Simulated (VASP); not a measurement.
# ZnGe3 (Pm-3m) in VASP: further runs

The runs below take ZnGe3 through single point, with PBE.

Program: VASP 6.6.1. These are calculated values, not measurements. Logs are shortened: lines on timing, memory, paths and dates and some standing lists are left out, and cuts for length are marked.

## (1) The cell of the first run

The structure is cubic, space group Pm-3m (No. 221). Conventional cell: a = 4.194 Å, b = 4.194 Å, c = 4.194 Å, α = 90.00°, β = 90.00°, γ = 90.00°. Within 3.9 Å of Ge (site symmetry 4/mmm) lie 8 Ge at 2.97 Å and 4 Zn at 2.97 Å. Within 3.9 Å of Zn (site symmetry m-3m) lie 12 Ge at 2.97 Å.

## (2) Single point, PBE

The input, INCAR:

```
PREC = Accurate
ENCUT = 520
EDIFF = 1E-7
ISMEAR = -1
SIGMA = 0.05
LREAL = False
LASPH = True
NELM = 100
ALGO = Normal
ISIF = 2
LWAVE = False
LCHARG = False
GGA = PE
NBANDS = 35
```

The input, KPOINTS:

```
Automatic mesh
0
Gamma
  6 6 6
```

The input, POSCAR:

```
ZnGe3
1.0
    4.1940241394      0.0000000000      0.0000000000
    0.0000000000      4.1940241394      0.0000000000
    0.0000000000      0.0000000000      4.1940241394
Ge Zn
3 1
Direct
    0.5000000000      0.5000000000      0.0000000000
    0.5000000000      0.0000000000      0.5000000000
    0.0000000000      0.5000000000      0.5000000000
    0.0000000000      0.0000000000      0.0000000000
```

Potentials or basis: VASP PAW PBE potentials, release 64 (Ge_d, Zn).

Started as:

```bash
$ cat potpaw_PBE.64/Ge_d/POTCAR potpaw_PBE.64/Zn/POTCAR > POTCAR
$ mpirun -np 1 vasp_std > vasp.out
```

OUTCAR:

```text
PREC = Accurate
   ENCUT = 520
   EDIFF = 1E-7
   ISMEAR = -1
   LREAL = False
   LASPH = True
   NELM = 100
   ISIF = 2
   GGA = PE

 ion  position               nearest neighbor table
   1  0.500  0.500  0.000-   4 2.97   4 2.97   4 2.97   4 2.97
   2  0.500  0.000  0.500-   4 2.97   4 2.97   4 2.97   4 2.97
   3  0.000  0.500  0.500-   4 2.97   4 2.97   4 2.97   4 2.97
   4  0.000  0.000  0.000-   1 2.97   2 2.97   3 2.97   2 2.97   3 2.97   1 2.97   3 2.97   3 2.97
                             1 2.97   2 2.97   2 2.97   1 2.97

  LATTYP: Found a simple cubic cell.
 ALAT       =     4.1940241394

  Lattice vectors:

 A1 = (   4.1940241394,   0.0000000000,   0.0000000000)
 A2 = (   0.0000000000,   4.1940241394,   0.0000000000)
 A3 = (   0.0000000000,   0.0000000000,   4.1940241394)

Analysis of symmetry for initial positions (statically):
=====================================================================
 Subroutine PRICEL returns:
 Original cell was already a primitive cell.

 Routine SETGRP: Setting up the symmetry group for a
 simple cubic supercell.

 Subroutine GETGRP returns: Found 48 space group operations
 (whereof 48 operations were pure point group operations)
 out of a pool of 48 trial point group operations.

The static configuration has the point symmetry O_h .

Analysis of symmetry for dynamics (positions and initial velocities):
=====================================================================
 Subroutine PRICEL returns:
 Original cell was already a primitive cell.

 Routine SETGRP: Setting up the symmetry group for a
 simple cubic supercell.

 Subroutine GETGRP returns: Found 48 space group operations
 (whereof 48 operations were pure point group operations)
 out of a pool of 48 trial point group operations.

The dynamic configuration has the point symmetry O_h .

 Subroutine INISYM returns: Found 48 space group operations
 (whereof 48 operations are pure point group operations),
 and found     1 'primitive' translations

----------------------------------------------------------------------------------------

                                     Primitive cell

  volume of cell :      73.7722

  direct lattice vectors                    reciprocal lattice vectors
     4.194024139  0.000000000  0.000000000     0.238434488  0.000000000  0.000000000
     0.000000000  4.194024139  0.000000000     0.000000000  0.238434488  0.000000000
     0.000000000  0.000000000  4.194024139     0.000000000  0.000000000  0.238434488

  length of vectors
     4.194024139  4.194024139  4.194024139     0.238434488  0.238434488  0.238434488

  position of ions in fractional coordinates (direct lattice)
     0.500000000  0.500000000  0.000000000
     0.500000000  0.000000000  0.500000000
     0.000000000  0.500000000  0.500000000
     0.000000000  0.000000000  0.000000000

  ion indices of the primitive-cell ions
   primitive index   ion index
                 1           1
                 2           2
                 3           3
                 4           4

----------------------------------------------------------------------------------------

 KPOINTS: Automatic mesh

Automatic generation of k-mesh.
 Grid dimensions read from file:
 generate k-points for:    6    6    6

 Generating k-lattice:

  Cartesian coordinates                     Fractional coordinates (reciprocal lattice)
     0.039739081  0.000000000  0.000000000     0.166666667  0.000000000  0.000000000
     0.000000000  0.039739081  0.000000000     0.000000000  0.166666667  0.000000000
     0.000000000  0.000000000  0.039739081     0.000000000  0.000000000  0.166666667

  Length of vectors
     0.039739081  0.039739081  0.039739081

  Shift w.r.t. Gamma in fractional coordinates (k-lattice)
     0.000000000  0.000000000  0.000000000

 Subroutine IBZKPT returns following result:
 ===========================================

 Found     20 irreducible k-points:

 Following reciprocal coordinates:
            Coordinates               Weight
  0.000000  0.000000  0.000000      1.000000
  0.166667  0.000000  0.000000      6.000000
  0.333333  0.000000  0.000000      6.000000
  0.500000  0.000000  0.000000      3.000000
  0.166667  0.166667  0.000000     12.000000
  0.333333  0.166667  0.000000     24.000000
[... 12 lines left out ...]
  0.500000  0.500000  0.333333      6.000000
  0.500000  0.500000  0.500000      1.000000
   k-points           NKPTS =     20   k-points in BZ     NKDIM =     20   number of bands    NBANDS=     35
   number of dos      NEDOS =    301   number of ions     NIONS =      4
   total plane-waves  NPLWV =  32768
   dimension x,y,z NGX =    32 NGY =   32 NGZ =   32
   dimension x,y,z NGXF=    64 NGYF=   64 NGZF=   64
   ions per type =               3   1
   NGX,Y,Z   is equivalent  to a cutoff of  12.68, 12.68, 12.68 a.u.
   NGXF,Y,Z  is equivalent  to a cutoff of  25.37, 25.37, 25.37 a.u.
 SYSTEM =  unknown system
   PREC   = accura    normal or accurate (medium, high low for compatibility)
   ISTART =      0    job   : 0-new  1-cont  2-samecut
   ICHARG =      2    charge: 1-file 2-atom 10-const
   ISPIN  =      1    spin polarized calculation?
   LNONCOLLINEAR =      F non collinear calculations
   LSORBIT =      F    spin-orbit coupling
   LASPH  =      T    aspherical Exc in radial PAW
   ENCUT  =  520.0 eV  38.22 Ry    6.18 a.u.   7.80  7.80  7.80*2*pi/ulx,y,z
   NELM   =    100;   NELMIN=  2; NELMDL= -5     # of ELM steps
   EDIFF  = 0.1E-06   stopping-criterion for ELM
   LREAL  =      F    real-space projection
   EDIFFG = 0.1E-05   stopping-criterion for IOM
   NSW    =      0    number of steps for IOM
   IBRION =     -1    ionic relax: 0-MD 1-quasi-New 2-CG
   NFREE  =      0    steps in history (QN), initial steepest desc. (CG)
   ISIF   =      2    stress and relaxation
   ISYM   =      2    0-nonsym 1-usesym 2-fastsym
   POTIM  = 0.5000    time-step for ionic-motion
   TEBEG  =    0.0;   TEEND  =   0.0 temperature during run
   PSTRESS=    0.0 pullay stress
   NELECT =      54.0000    total number of electrons
   NUPDOWN=      -1.0000    fix difference up-down
   EMIN   =  10.00;   EMAX   =-10.00  energy-range for DOS
   EFERMI =   0.00;   METHOD = LEGACY
   ISMEAR =    -1;   SIGMA  =   0.05  broadening in eV -4-tet -1-fermi 0-gaus
   EFERMI_NEDOS =   21; number of points for ismear=-14 and -15
   IALGO  =     38    algorithm
   IMIX   =      4    mixing-type and parameters
     AMIX     =   0.40;   BMIX     =  1.00
     AMIX_MAG =   1.60;   BMIX_MAG =  1.00
  volume/ion in A,a.u.               =      18.44       124.46
  Fermi-wavevector in a.u.,A,eV,Ry     =   1.475396  2.788093 29.617057  2.176792
  Thomas-Fermi vector in A             =   2.590050
   LORBIT       =      0    0 simple, 1 ext, 2 COOP (PROOUT), +10 PAW based schemes
   GGA     = PE    functional components
   LHFCALC =     F    Hartree Fock is set to
   AEXX    =    0.0000 exact exchange contribution
   IVDW    =     0    specifies the selected vdW correction
   LEPSILON=     F    determine dielectric tensor
   LRPA    =     F    only Hartree local field effects (RPA)
 non-spin polarized calculation
  energy-cutoff  :      520.00
  volume of cell :       73.77
 maximum number of plane-waves:      2008
 NGX is ok and might be reduce to    32

 number of electron      54.0000072 magnetization

 Free energy of the ion-electron system (eV)
  ---------------------------------------------------
  ext. energy  EPLUGINS =         0.00000000
  ---------------------------------------------------
  free energy    TOTEN  =       -13.50852462 eV

  energy without entropy =      -13.48658587  energy(sigma->0) =      -13.49755525

 E-fermi :   5.9258     XC(G=0): -11.2114

 val. band max:        5.8932708621   @ k =   0.3333   0.1667   0.1667
 cond. band min:       5.9584938021   @ k =   0.1667   0.1667   0.0000
 fundamental gap:      0.0652229401
 Fermi energy:         5.9257997956

 k-point     1 :       0.0000    0.0000    0.0000
  band No.  band energies     occupation
      1     -19.0274      2.00000
      2     -19.0274      2.00000
      3     -19.0274      2.00000
      4     -19.0156      2.00000
      5     -18.9763      2.00000
      6     -18.9763      2.00000
[... 27 lines left out ...]
     34      13.1936      0.00000
     35      13.1939      0.00000

 k-point     2 :       0.1667    0.0000    0.0000
  band No.  band energies     occupation
      1     -19.0260      2.00000
      2     -19.0180      2.00000
      3     -19.0180      2.00000
      4     -19.0094      2.00000
      5     -18.9755      2.00000
      6     -18.9708      2.00000
[... 27 lines left out ...]
     34      13.5733      0.00000
     35      13.6158      0.00000

 k-point     3 :       0.3333    0.0000    0.0000
  band No.  band energies     occupation
      1     -19.0231      2.00000
      2     -18.9940      2.00000
      3     -18.9921      2.00000
      4     -18.9921      2.00000
      5     -18.9734      2.00000
      6     -18.9570      2.00000
[... 27 lines left out ...]
     34      13.8872      0.00000
     35      13.9801      0.00000

 k-point     4 :       0.5000    0.0000    0.0000
  band No.  band energies     occupation
      1     -19.0215      2.00000
      2     -18.9836      2.00000
      3     -18.9707      2.00000
      4     -18.9634      2.00000
      5     -18.9634      2.00000
      6     -18.9498      2.00000
[... 27 lines left out ...]
     34      11.6624      0.00000
     35      13.0352      0.00000

 k-point     5 :       0.1667    0.1667    0.0000
  band No.  band energies     occupation
      1     -19.0192      2.00000
      2     -19.0141      2.00000
      3     -19.0130      2.00000
      4     -19.0017      2.00000
      5     -18.9726      2.00000
      6     -18.9669      2.00000
[... 486 lines left out ...]
 k-point    18 :       0.5000    0.3333    0.3333
  band No.  band energies     occupation
      1     -18.9935      2.00000
      2     -18.9846      2.00000
      3     -18.9843      2.00000
      4     -18.9811      2.00000
      5     -18.9800      2.00000
      6     -18.9775      2.00000
[... 27 lines left out ...]
     34      14.1243      0.00000
     35      14.4388      0.00000

 k-point    19 :       0.5000    0.5000    0.3333
  band No.  band energies     occupation
      1     -18.9884      2.00000
      2     -18.9884      2.00000
      3     -18.9870      2.00000
      4     -18.9824      2.00000
      5     -18.9813      2.00000
      6     -18.9813      2.00000
[... 27 lines left out ...]
     34      14.6926      0.00000
     35      15.6321      0.00000

 k-point    20 :       0.5000    0.5000    0.5000
  band No.  band energies     occupation
      1     -18.9907      2.00000
      2     -18.9907      2.00000
      3     -18.9907      2.00000
      4     -18.9864      2.00000
      5     -18.9846      2.00000
      6     -18.9846      2.00000
[... 27 lines left out ...]
     34      16.4830      0.00000
     35      16.4830      0.00000

------------------------ aborting loop because EDIFF is reached ----------------------------------------

  FORCE on cell =-STRESS in cart. coord.  units (eV):
  Direction    XX          YY          ZZ          XY          YZ          ZX
  --------------------------------------------------------------------------------------
  -------------------------------------------------------------------------------------
  Total        0.5462130      0.5462130      0.5462130      0.0000000      0.0000000      0.0000000
  in kB       11.8625981     11.8625981     11.8625981      0.0000000      0.0000000      0.0000000
  external PRESSURE =      11.8625981 kB  Pullay stress =       0.0000000 kB

 VOLUME and BASIS-vectors are now :
 -----------------------------------------------------------------------------
  energy-cutoff  :      520.00
  volume of cell :       73.77
      direct lattice vectors                 reciprocal lattice vectors
     4.194024139  0.000000000  0.000000000     0.238434488  0.000000000  0.000000000
     0.000000000  4.194024139  0.000000000     0.000000000  0.238434488  0.000000000
     0.000000000  0.000000000  4.194024139     0.000000000  0.000000000  0.238434488

 POSITION                                       TOTAL-FORCE (eV/Angst)
 -----------------------------------------------------------------------------------
      2.09701      2.09701      0.00000         0.000000      0.000000      0.000000
      2.09701      0.00000      2.09701         0.000000      0.000000      0.000000
      0.00000      2.09701      2.09701         0.000000      0.000000      0.000000
      0.00000      0.00000      0.00000         0.000000      0.000000      0.000000
 -----------------------------------------------------------------------------------
    total drift:                                0.000000     -0.000000     -0.000000

  FREE ENERGIE OF THE ION-ELECTRON SYSTEM (eV)
  ---------------------------------------------------
  free  energy   TOTEN  =       -13.5085246237 eV

  energy  without entropy=      -13.4865858671  energy(sigma->0) =      -13.49755525
```

It took 28 s on 1 thread of AMD EPYC 7R13 (Zen 3), shared host; peak memory 0.17 GiB.

Results:

```yaml
Free_energy: -13.5085 eV
Pressure: 1.2 GPa
Band_gap_on_the_k_mesh: zero (bands 27 and 28 overlap by 3.62 eV)
```

Levels at points of the mesh, in eV from the Fermi level:
```csv
k point,band 25,band 26,band 27,band 28,band 29,band 30
"(0.00, 0.00, 0.00)",-3.85,-3.85,-1.54,2.72,2.72,2.72
"(0.50, 0.00, 0.00)",-1.92,-1.78,-1.03,-1.03,0.24,0.34
"(0.50, 0.50, 0.00)",-0.73,-0.09,0.23,0.23,0.44,0.44
"(0.50, 0.50, 0.50)",-4.90,-4.90,-4.90,-3.26,6.94,6.94
```

## (3) Single point, PBE

This run uses another cell than the first one, of 17.69 Å³/atom.

The input, INCAR:

```
  PREC = Accurate
  ENCUT = 520
  EDIFF = 1E-6
  ISMEAR = -1
  SIGMA = 0.05
  LREAL = F
  LASPH = T
  NELM = 80
  ALGO = Normal
  ISIF = 2
  LWAVE = F
  LCHARG = T
  GGA = PE
  LELF = T
  LVHAR = T
  NBANDS = 35
```

The input, KPOINTS:

```
regular mesh
0
Gamma
  6 6 6
```

The input, POSCAR:

```
ZnGe3
1.0
    4.1361681408      0.0000000000      0.0000000000
    0.0000000000      4.1361681408      0.0000000000
    0.0000000000      0.0000000000      4.1361681408
Ge Zn
3 1
Direct
    0.5000000000      0.5000000000      0.0000000000
    0.5000000000      0.0000000000      0.5000000000
    0.0000000000      0.5000000000      0.5000000000
    0.0000000000      0.0000000000      0.0000000000
```

Potentials or basis: VASP PAW PBE potentials, release 64 (Ge_d, Zn).

Started as:

```bash
$ cat potpaw_PBE.64/Ge_d/POTCAR potpaw_PBE.64/Zn/POTCAR > POTCAR
$ mpirun -np 1 vasp_std > vasp.out
```

Run time: 38 s. Hardware: 1 thread of Intel Xeon 6975P-C (Granite Rapids), shared host; peak memory 0.19 GiB.

Results (log left out):

| Item | Value |
| --- | --- |
| Free energy | -13.4555 eV |
| Pressure | 4.5 GPa |
| Band gap on the k mesh | zero (bands 27 and 28 overlap by 3.81 eV) |

Levels at points of the mesh, in eV from the Fermi level:
```
           k point  band 24  band 25  band 26  band 27  band 28  band 29  band 30  band 31
(0.00, 0.00, 0.00)    -4.04    -4.04    -4.04    -1.56     2.80     2.80     2.80     4.43
(0.50, 0.00, 0.00)    -2.02    -2.02    -1.67    -1.13    -1.13     0.20     0.26     5.14
(0.50, 0.50, 0.00)    -6.35    -0.67    -0.14     0.29     0.29     0.43     0.43     2.48
(0.50, 0.50, 0.50)    -6.08    -5.14    -5.14    -5.14    -3.35     7.24     7.24     7.42
```

Caveat: the cell stands under pressure.

(Continued in part 2 of 2.)

The gap in the log of VASP goes by the Fermi energy; the results here count the filled bands.